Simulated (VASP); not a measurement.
A run of VASP 6.6.1 is set up as follows.

INCAR

```
PREC = Accurate ; ENCUT = 600
EDIFF = 1E-8 ; ISMEAR = 0
SIGMA = 0.01 ; LREAL = F
LASPH = T ; NELM = 80
ALGO = Normal ; ISIF = 3
LWAVE = F ; LCHARG = F
GGA = PS ; NBANDS = 14
IBRION = 6 ; NFREE = 2
POTIM = 0.015 ; NSW = 1
```

KPOINTS

```
Automatic mesh
0
Gamma
  8 8 8
```

POSCAR

```
NaF
1.0
    0.0000000000      2.2613441666      2.2613441666
    2.2613441666      0.0000000000      2.2613441666
    2.2613441666      2.2613441666      0.0000000000
Na F
1 1
Direct
    0.0000000000      0.0000000000      0.0000000000
    0.5000000000      0.5000000000      0.5000000000
```

Potentials or basis: VASP PAW PBE potentials, release 64 (Na_pv, F).

Run with:

```console
$ cat potpaw_PBE.64/Na_pv/POTCAR potpaw_PBE.64/F/POTCAR > POTCAR
$ mpirun -np 1 vasp_std > vasp.out
```

Estimate the elastic constants C11, C12, C44.

146, 27, 27 GPa.

What does it give for the Voigt bulk modulus?

67 GPa.

Estimate the highest phonon frequency at Γ, LO-TO splitting left out.

287 cm⁻¹.

Elastic tensor in Voigt notation (GPa, in the Cartesian axes of the cell as first typed):
```
146  27  27   0   0   0
 27 146  27   0   0   0
 27  27 146   0   0   0
  0   0   0  27   0   0
  0   0   0   0  27   0
  0   0   0   0   0  27
```

Note on the elastic constants: the cell is under a pressure of 3.9 GPa, the mean of the first three numbers on OUTCAR's first "in kB" line. With IBRION = 6, VASP's tables follow a convention in which the nine constants of the upper-left block (C11, C12, …, C33) lack the cell's pressure, while stability, moduli and sound speeds follow from the slopes of stress against strain, which include it. So 3.9 GPa was added to those nine, and the others, such as C44, are unchanged. That makes C11 146 GPa in place of 142, and the Voigt bulk modulus 67 GPa in place of 63.

Caveat: the cell is under stress, which shifts elastic constants; the PAW data sets were made with another functional, which shifts forces and pressure a little.

Timing: the PBEsol elastic-constant run behind this (2 atoms in its input) took 6.7 min on one MPI rank of AMD EPYC 7R13 (Zen 3). The host was shared, so the time is rough.
